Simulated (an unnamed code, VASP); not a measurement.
# PbF2 in VASP and in the unnamed code

Contents of INCAR:

```
SYSTEM = PbF2
PREC     = Accurate       ! precision mode
ENCUT    = 600            ! plane-wave cutoff, eV
EDIFF    = 1E-6           ! SCF threshold, eV
ISMEAR   = -1             ! smearing method
SIGMA    = 0.02           ! smearing width, eV
LREAL    = .FALSE.        ! projectors in reciprocal space
LASPH    = .TRUE.         ! aspherical terms in the spheres
NELM     = 120            ! most SCF steps
ALGO     = Normal         ! electronic algorithm
ISIF     = 2              ! what is computed and relaxed
LWAVE    = .FALSE.        ! write WAVECAR
LCHARG   = .TRUE.         ! write CHGCAR
GGA      = PE             ! functional
LELF     = .TRUE.         ! ELF
LVHAR    = .TRUE.       
NBANDS   = 21             ! bands
GGA_COMPAT= .FALSE.
```

KPOINTS

```
regular mesh
0
G
  8 8 8
  0 0 0
```

The input POSCAR:

```
PbF2
1.0
    0.0000000000      3.0854395962      2.9458082836
    3.0854395962      0.0000000000      2.9458082836
    3.0854395962      3.0854395962      0.0000000000
Pb F
1 2
Direct
    0.0000000000      0.0000000000      0.0000000000
    0.2500000000      0.2500000000      0.2500000000
    0.7500000000      0.7500000000      0.7500000000
```

Input for the unnamed code:

```yaml
crystal:
  lattice:
    - [0.0, 3.0854395962, 2.9458082836]
    - [3.0854395962, 0.0, 2.9458082836]
    - [3.0854395962, 3.0854395962, 0.0]
  atoms:
    - { symbol: Pb, position: [0.0, 0.0, 0.0] }
    - { symbol: F, position: [0.25, 0.25, 0.25] }
    - { symbol: F, position: [0.75, 0.75, 0.75] }
kpoints:
  mp_grid: { grid: [8, 8, 8] }
  band_path:
    path:
      - [0.0, 0.0, 0.0]
      - [0.5, 0.0, 0.5]
      - [0.625, 0.25, 0.625]
      - [0.375, 0.375, 0.75]
      - [0.5, 0.5, 0.5]
      - [0.5, 0.25, 0.75]
      - [0.25, -0.25, -0.5]
      - [0.5, 0.5, 0.0]
    npoints: 1
hamiltonian:
  xc: pbe
scf:
  occupations: { method: fermi_dirac, width: 0.02 }
  n_extra_bands: 4
output:
  forces: true
  stress: true
  eigenvalues: true
  write_density: true
  write_potential: true
  elf: true
  volumetric_format: npy
```

Change from the starting cell: biaxial_xy strain +4.7%.

Alike in both runs: task single point; functional PBE; k mesh 8 × 8 × 8; occupations fermi-dirac, width 0.02 eV; no spin polarisation.

```csv
,VASP,unnamed code
version,VASP 6.6.1,unnamed code
potentials or method,"VASP PAW PBE potentials, release 64 (Pb_d, F)","plane waves, PAW"
plane-wave cutoff (eV),600,420
valence electrons in the cell,28,28
```

VASP gave:

| Property | Result |
| --- | --- |
| gap on the k mesh at the Fermi level (eV) | 4.25 |
| pressure (GPa) | -2.6 |
| traceless stress, the component that is largest in VASP (GPa) | 1.67 |

Estimate the unnamed code's values.

gap on the k mesh at the Fermi level (eV): 4.26; pressure (GPa): -2.3; traceless stress, the component that is largest in VASP (GPa): 1.67.

With one functional, cell and mesh, what is left measures potentials, basis and numerics.

Spin-orbit coupling is off throughout.

How long it took:

- unnamed code: 1.2 s of wall time on 4 threads of an Arm Neoverse V1, started by `dft run input.yaml --threads 4 --pin off --max-ram 5529MiB --backend cpu --events-out ev --progress --plain --runs-dir out`.

Each run was timed once on a shared host, so it is rough. A run may also have computed things that aren't shown. The unnamed code was a development build. These times show the scale of the cost.
